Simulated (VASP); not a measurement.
Runs of VASP 6.6.1 on Ge. The structure is that of space group Im-3m (No. 229), or close to it. The cells are those of the table. The cell was generated, and may not be a known phase.

| task | cell | k mesh | cutoff (eV) | gap on the mesh (eV) | pressure (GPa) |
| --- | --- | --- | --- | --- | --- |
| single point | a = 5.879 Å, angles 109.5°, 6 atoms | 4 × 4 × 4 | 520 | none | 8.3 |
| single point | a = 6.143 Å, angles 109.5°, 6 atoms | 4 × 4 × 4 | 520 | none | (a) |
| single point | a = 6.154 Å, angles 109.5°, 6 atoms | 8 × 8 × 8 | 520 | none | 0.0 |
| relaxation of cell and atoms | relaxed from a = 5.879 Å, angles 109.5°, 6 atoms | 4 × 4 × 4 | 600 | none | 0.2 |

Alike in all rows: level PBE; potentials or basis VASP PAW PBE potentials, release 64 (Ge_d); no spin polarisation; smearing gaussian 0.1 eV.

**Question.** Estimate the missing entries.

**Answer.** (a) 0.3.

Caveats: semilocal functionals underestimate gaps, and a narrow one can read as zero; the cell stands under pressure (at least some runs).

A k mesh can miss the band edges, and the runs leave out spin-orbit coupling on Ge.

A gap of «none» marks levels without a gap at the run's occupations.

Wall time of the runs with 6 atoms in the input: PBE single point (3 runs), 2.2 to 6.8 min each; PBE cell relaxation, 6.2 min. They ran on one MPI rank of virtual AMD Turin. Launch command: `mpirun -np 1 vasp_std > vasp.out`. The times give a sense of scale, and aren't a controlled comparison. The hosts were shared, so the times are rough.
